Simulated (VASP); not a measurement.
Input of a VASP 6.6.1 run:

Contents of INCAR:

```
SYSTEM = CoO
  ALGO = Normal
  EDIFF = 1E-6
  ENCUT = 700
  GGA = PE
  GGA_COMPAT = .False.
  ISIF = 2
  ISMEAR = 0
  ISPIN = 2
  LASPH = .True.
  LCHARG = .False.
  LDAU = .True.
  LDAUJ = 0 0
  LDAUL = 2 -1
  LDAUPRINT = 1
  LDAUTYPE = 2
  LDAUU = 3.32 0
  LMAXMIX = 4
  LORBIT = 11
  LREAL = .False.
  LWAVE = .False.
  MAGMOM = -2.6 2.6 0.11 -0.11
  NBANDS = 35
  NELM = 200
  PREC = Accurate
  SIGMA = 0.02
```

KPOINTS

```
k-points
0
Gamma
  12 12 6
  0 0 0
```

The input POSCAR:

```
CoO
1.0
    3.1062782829      0.0000000000      0.0000000000
   -1.5531391415      2.6901159042      0.0000000000
    0.0000000000      0.0000000000      5.1221359720
Co O
2 2
Direct
    0.0000000000      0.0000000000      0.0038700048
    0.3333333333      0.6666666667      0.5038699779
    0.0000000000      0.0000000000      0.3711304957
    0.3333333333      0.6666666667      0.8711305216
```

Potentials or basis: VASP PAW PBE potentials, release 64 (Co_sv, O).

Command:

```bash
$ cat potpaw_PBE.64/Co_sv/POTCAR potpaw_PBE.64/O/POTCAR > POTCAR
$ mpirun -np 1 vasp_std > vasp.out
```

Task: Estimate the pressure.

Result: 23.2 GPa.

Task: Predict the net moment.

Result: 0.00 μB per cell.

Task: What does it give for the site moments?

Result: Co -2.50, +2.50; O +0.10, -0.10 μB.

Task: What does it give for the band gap on the k mesh?

Result: 1.00 eV (least direct gap 1.10 eV).

Eigenvalues of the final occupation matrices:
```csv
site,spin,trace,eigenvalues
site 1 d,1,2.14,0.11 0.11 0.12 0.90 0.90
site 1 d,2,4.61,0.92 0.92 0.92 0.93 0.93
site 2 d,1,4.61,0.92 0.92 0.92 0.93 0.93
site 2 d,2,2.14,0.11 0.11 0.12 0.90 0.90
```

Caveat: the cell stands under pressure. The state reached can hang on the start; a lower one may exist.

The PBE+U single point behind this (4 atoms in its input) needed 7.1 min of wall time on one MPI rank of Intel Xeon Platinum 8259CL (Skylake/Cascade Lake). The host was shared with other jobs.
